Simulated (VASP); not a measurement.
A run of VASP 6.6.1 is set up as follows.

The input INCAR:

```
PREC = Accurate
ENCUT = 520
EDIFF = 1E-6
ISMEAR = 0
SIGMA = 0.03
LREAL = Auto
LASPH = True
NELM = 60
ALGO = Normal
ISIF = 2
LWAVE = False
LCHARG = False
GGA = PE
NBANDS = 202
LUSENCCL = False
```

KPOINTS

```
Automatic mesh
0
Gamma
  4 4 4
```

File POSCAR:

```
In2O3
1.0
   -5.0585000000      5.0585000000      5.0585000000
    5.0585000000     -5.0585000000      5.0585000000
    5.0585000000      5.0585000000     -5.0585000000
In O
16 24
Direct
    0.5000000000      0.5000000000      0.5000000000
    0.5000000000      0.0000000000      0.0000000000
    0.0000000000      0.5000000000      0.0000000000
    0.0000000000      0.0000000000      0.5000000000
    0.2500000000      0.7163000000      0.4663000000
    0.7500000000      0.7837000000      0.0337000000
    0.4663000000      0.2500000000      0.7163000000
    0.0337000000      0.7500000000      0.7837000000
    0.7163000000      0.4663000000      0.2500000000
    0.7837000000      0.0337000000      0.7500000000
    0.7500000000      0.2837000000      0.5337000000
    0.2500000000      0.2163000000      0.9663000000
    0.5337000000      0.7500000000      0.2837000000
    0.9663000000      0.2500000000      0.2163000000
    0.2837000000      0.5337000000      0.7500000000
    0.2163000000      0.9663000000      0.2500000000
    0.5354000000      0.7708000000      0.5470000000
    0.7238000000      0.9884000000      0.9530000000
    0.9646000000      0.5116000000      0.2354000000
    0.7762000000      0.7292000000      0.2646000000
    0.5470000000      0.5354000000      0.7708000000
    0.9530000000      0.7238000000      0.9884000000
    0.2354000000      0.9646000000      0.5116000000
    0.2646000000      0.7762000000      0.7292000000
    0.7708000000      0.5470000000      0.5354000000
    0.9884000000      0.9530000000      0.7238000000
    0.5116000000      0.2354000000      0.9646000000
    0.7292000000      0.2646000000      0.7762000000
    0.4646000000      0.2292000000      0.4530000000
    0.2762000000      0.0116000000      0.0470000000
    0.0354000000      0.4884000000      0.7646000000
    0.2238000000      0.2708000000      0.7354000000
    0.4530000000      0.4646000000      0.2292000000
    0.0470000000      0.2762000000      0.0116000000
    0.7646000000      0.0354000000      0.4884000000
    0.7354000000      0.2238000000      0.2708000000
    0.2292000000      0.4530000000      0.4646000000
    0.0116000000      0.0470000000      0.2762000000
    0.4884000000      0.7646000000      0.0354000000
    0.2708000000      0.7354000000      0.2238000000
```

Potentials or basis: VASP PAW PBE potentials, release 64 (In_d, O).

Launch:

```sh
$ cat potpaw_PBE.64/In_d/POTCAR potpaw_PBE.64/O/POTCAR > POTCAR
$ mpirun -np 1 vasp_std > vasp.out
```

Task: Estimate the pressure.

Result: 8.5 GPa.

Task: Predict the largest force.

Result: 0.332 eV/Å.

Task: What does it give for the band gap on the k mesh?

Result: 1.19 eV.

Forces in eV/Å, atoms in the order of the input:
```
In   0.000  0.000  0.000
In   0.000  0.000  0.000
In   0.000  0.000  0.000
In   0.000  0.000  0.000
In   0.025  0.000  0.000
In  -0.025  0.000  0.000
In   0.000  0.025  0.000
In   0.000 -0.025  0.000
In   0.000  0.000  0.025
In   0.000  0.000 -0.025
In  -0.025  0.000  0.000
In   0.025  0.000  0.000
In   0.000 -0.025  0.000
In   0.000  0.025  0.000
In   0.000  0.000 -0.025
In   0.000  0.000  0.025
O    0.112 -0.173  0.261
O   -0.112  0.173  0.261
O    0.112  0.173 -0.261
O   -0.112 -0.173 -0.261
O    0.261  0.112 -0.173
O    0.261 -0.112  0.173
O   -0.261  0.112  0.173
O   -0.261 -0.112 -0.173
O   -0.173  0.261  0.112
O    0.173  0.261 -0.112
O    0.173 -0.261  0.112
O   -0.173 -0.261 -0.112
O   -0.112  0.173 -0.261
O    0.112 -0.173 -0.261
O   -0.112 -0.173  0.261
O    0.112  0.173  0.261
O   -0.261 -0.112  0.173
O   -0.261  0.112 -0.173
O    0.261 -0.112 -0.173
O    0.261  0.112  0.173
O    0.173 -0.261 -0.112
O   -0.173 -0.261  0.112
O   -0.173  0.261 -0.112
O    0.173  0.261  0.112
```

Caveat: the cell stands under pressure; spin-orbit coupling is left out, which moves the levels of the heavy elements. A hybrid or GW would open this gap; PBE tends to underestimate it.

The PBE single point behind this (40 atoms in its input) needed 4.8 min of wall time on one NVIDIA H100 GPU, with one MPI rank of Intel Xeon Platinum 8481C (Sapphire Rapids). The host and GPU were shared, so the time is rough.
